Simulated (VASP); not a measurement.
# GaAs (F-43m) in VASP: electric field gradients with r2SCAN

Aim: the electric field gradients of GaAs with r2SCAN.

Everything below comes from runs of VASP 6.6.1. Logs are shortened: lines on timing, memory, paths and dates and some standing lists are left out, and cuts for length are marked.

**Experimental background.**

From “Evidence of valence band perturbations in GaAsN/GaAs(001): A combined variable-angle spectroscopic ellipsometry and modulated photoreflectance investigation”, 2008, arxiv:0805.2212, for a bulk crystal of GaAs at 300 K: band gap 1.412 ± 0.01 eV (direct).

How close the calculation comes is told below.

## 1. The cell of the first run

Symmetry: F-43m, No. 216, cubic system. Conventional cell: a = 5.667 Å, b = 5.667 Å, c = 5.667 Å, α = 90.00°, β = 90.00°, γ = 90.00°. Within 3.2 Å of Ga (site symmetry -43m) lie 4 As at 2.45 Å. Within 3.2 Å of As (site symmetry -43m) lie 4 Ga at 2.45 Å.

## 2. Electric field gradients, r2SCAN

Contents of POSCAR:

```
GaAs
1.0
    0.0000000000      2.8333871004      2.8333871004
    2.8333871004      0.0000000000      2.8333871004
    2.8333871004      2.8333871004      0.0000000000
Ga As
1 1
Direct
    0.0000000000      0.0000000000      0.0000000000
    0.2500000000      0.2500000000      0.2500000000
```

Contents of INCAR.step1:

```
SYSTEM = GaAs
ALGO = Normal ; EDIFF = 1E-5
ENCUT = 440 ; GGA = PE
GGA_COMPAT = .False. ; ISMEAR = 0
LASPH = .True. ; LCHARG = .False.
LREAL = .False. ; LWAVE = .True.
NBANDS = 16 ; NELM = 120
PREC = Accurate ; SIGMA = 0.05
```

Contents of INCAR.step2:

```
SYSTEM = GaAs
ALGO = Normal ; EDIFF = 1E-8
ENCUT = 440 ; GGA_COMPAT = .False.
ISIF = 2 ; ISMEAR = 0
ISTART = 1 ; LASPH = .True.
LCHARG = .False. ; LEFG = .True.
LMIXTAU = .True. ; LREAL = .False.
LWAVE = .False. ; METAGGA = R2SCAN
NBANDS = 16 ; NELM = 120
PREC = Accurate ; SIGMA = 0.05
```

Contents of KPOINTS:

```
k-points
0
Gamma
  14 14 14
  0 0 0
```

Potentials or basis: VASP PAW PBE potentials, release 64 (Ga_d, As).

On the command line:

```console
cat potpaw_PBE.64/Ga_d/POTCAR potpaw_PBE.64/As/POTCAR > POTCAR
cp INCAR.step1 INCAR
mpirun -np 1 vasp_std > vasp.out
cp INCAR.step2 INCAR
mpirun -np 1 vasp_std > vasp.out
```

OUTCAR:

```text
SYSTEM = GaAs
   EDIFF = 1E-8
   ENCUT = 440
   ISIF = 2
   ISMEAR = 0
   ISTART = 1
   LASPH = .True.
   LREAL = .False.
   METAGGA = R2SCAN
   NELM = 120
   PREC = Accurate

 ion  position               nearest neighbor table
   1  0.000  0.000  0.000-   2 2.45   2 2.45   2 2.45   2 2.45
   2  0.250  0.250  0.250-   1 2.45   1 2.45   1 2.45   1 2.45

  LATTYP: Found a face centered cubic cell.
 ALAT       =     5.6667742008

  Lattice vectors:

 A1 = (   0.0000000000,   2.8333871004,   2.8333871004)
 A2 = (   2.8333871004,   0.0000000000,   2.8333871004)
 A3 = (   2.8333871004,   2.8333871004,   0.0000000000)

Analysis of symmetry for initial positions (statically):
=====================================================================
 Subroutine PRICEL returns:
 Original cell was already a primitive cell.

 Routine SETGRP: Setting up the symmetry group for a
 face centered cubic supercell.

 Subroutine GETGRP returns: Found 24 space group operations
 (whereof 24 operations were pure point group operations)
 out of a pool of 48 trial point group operations.

The static configuration has the point symmetry T_d .

Analysis of symmetry for dynamics (positions and initial velocities):
=====================================================================
 Subroutine PRICEL returns:
 Original cell was already a primitive cell.

 Routine SETGRP: Setting up the symmetry group for a
 face centered cubic supercell.

 Subroutine GETGRP returns: Found 24 space group operations
 (whereof 24 operations were pure point group operations)
 out of a pool of 48 trial point group operations.

The dynamic configuration has the point symmetry T_d .

 Subroutine INISYM returns: Found 24 space group operations
 (whereof 24 operations are pure point group operations),
 and found     1 'primitive' translations

----------------------------------------------------------------------------------------

                                     Primitive cell

  volume of cell :      45.4933

[... 121 lines left out ...]
  energy-cutoff  :      440.00
  volume of cell :       45.49
 maximum number of plane-waves:       967
   NGX = 13   NGY = 13   NGZ = 13

 number of electron      17.9999987 magnetization

 Free energy of the ion-electron system (eV)
  ---------------------------------------------------
  ext. energy  EPLUGINS =         0.00000000
  ---------------------------------------------------
  free energy    TOTEN  =       -27.05580387 eV

  energy without entropy =      -27.05580387  energy(sigma->0) =      -27.05580387

 E-fermi :   3.8616     XC(G=0): -10.2227

 val. band max:        3.6124478412   @ k =   0.0000   0.0000   0.0000
 cond. band min:       4.5531821920   @ k =   0.0000   0.0000   0.0000
 fundamental gap:      0.9407343508
 Fermi energy:         3.8616114176

 k-point     1 :       0.0000    0.0000    0.0000
  band No.  band energies     occupation
      1     -11.6094      2.00000
      2     -11.6094      2.00000
      3     -11.6094      2.00000
      4     -11.5213      2.00000
      5     -11.5213      2.00000
      6      -9.5471      2.00000
[... 433 lines left out ...]
      3     -11.5900      2.00000
      4     -11.5279      2.00000
      5     -11.5166      2.00000
      6      -8.6837      2.00000
[... 8 lines left out ...]
     15      14.6102      0.00000
     16      14.6798      0.00000

 [... further k-points ...]

------------------------ aborting loop because EDIFF is reached ----------------------------------------

  FORCE on cell =-STRESS in cart. coord.  units (eV):
  Direction    XX          YY          ZZ          XY          YZ          ZX
  --------------------------------------------------------------------------------------
  -------------------------------------------------------------------------------------
  Total        0.0021279      0.0021279      0.0021279     -0.0000000      0.0000000     -0.0000000
  in kB        0.0749414      0.0749414      0.0749414     -0.0000000      0.0000000     -0.0000000
  external PRESSURE =       0.0749414 kB  Pullay stress =       0.0000000 kB

 VOLUME and BASIS-vectors are now :
 -----------------------------------------------------------------------------
  energy-cutoff  :      440.00
  volume of cell :       45.49
      direct lattice vectors                 reciprocal lattice vectors
     0.000000000  2.833387100  2.833387100    -0.176467239  0.176467239  0.176467239
     2.833387100  0.000000000  2.833387100     0.176467239 -0.176467239  0.176467239
     2.833387100  2.833387100  0.000000000     0.176467239  0.176467239 -0.176467239

 POSITION                                       TOTAL-FORCE (eV/Angst)
 -----------------------------------------------------------------------------------
      0.00000      0.00000      0.00000        -0.000000      0.000000      0.000000
      1.41669      1.41669      1.41669         0.000000     -0.000000      0.000000
 -----------------------------------------------------------------------------------
    total drift:                               -0.000002     -0.000002     -0.000003

  FREE ENERGIE OF THE ION-ELECTRON SYSTEM (eV)
  ---------------------------------------------------
  free  energy   TOTEN  =       -27.0558038691 eV

  energy  without entropy=      -27.0558038691  energy(sigma->0) =      -27.05580387

 Electric field gradients (V/A^2)
---------------------------------------------------------------------
 ion       V_xx      V_yy      V_zz      V_xy      V_xz      V_yz
---------------------------------------------------------------------
   1       0.000    -0.000    -0.000     0.003     0.003     0.003
   2      -0.000     0.000     0.000    -0.000    -0.000    -0.000
---------------------------------------------------------------------

 Electric field gradients after diagonalization (V/A^2)
 (convention: |V_zz| > |V_xx| > |V_yy|)
----------------------------------------------------------------------
 ion       V_xx      V_yy      V_zz     asymmetry (V_yy - V_xx)/ V_zz
----------------------------------------------------------------------
   1      -0.003    -0.003     0.006       0.000
   2       0.000     0.000    -0.001       0.000
----------------------------------------------------------------------

           NMR quadrupolar parameters

 Cq : quadrupolar parameter    Cq=e*Q*V_zz/h
 eta: asymmetry parameters     (V_yy - V_xx)/ V_zz
 Q  : nuclear electric quadrupole moment in mb (millibarn)
----------------------------------------------------------------------
 ion       Cq(MHz)       eta       Q (mb)
----------------------------------------------------------------------
   1       0.000       0.000       1.000
   2      -0.000       0.000       1.000
----------------------------------------------------------------------
```

Wall time 5.6 min (1 thread of Intel Xeon (Emerald Rapids), shared host); peak memory 0.21 GiB.

Results:

| Item | Value |
| --- | --- |
| Free energy | -27.0558 eV |
| Pressure | 0.0 GPa |
| Band gap on the k mesh | 0.94 eV |
| Largest electric field gradient by atom | under 0.05 V/Å² on every atom |

Caveat: the PAW data sets were made with another functional, which shifts forces and pressure a little.

## 3. How close it comes

Step 2. Against the measured gap of GaAs, 1.412 eV (direct; 300 K; “Evidence of valence band perturbations in GaAsN/GaAs(001): A combined variable-angle spectroscopic ellipsometry and modulated photoreflectance investigation”, 2008, arxiv:0805.2212), the calculated 0.94 eV is off by -0.47 eV. 3 values of this kind are on record (1.412 to 1.51 eV); this one was drawn at random among those near their median, those with a stated uncertainty first. Spin-orbit coupling on As, Ga is left out. The value is that of r2SCAN on a finite k mesh, which can miss the band edges, without temperature or zero-point motion.
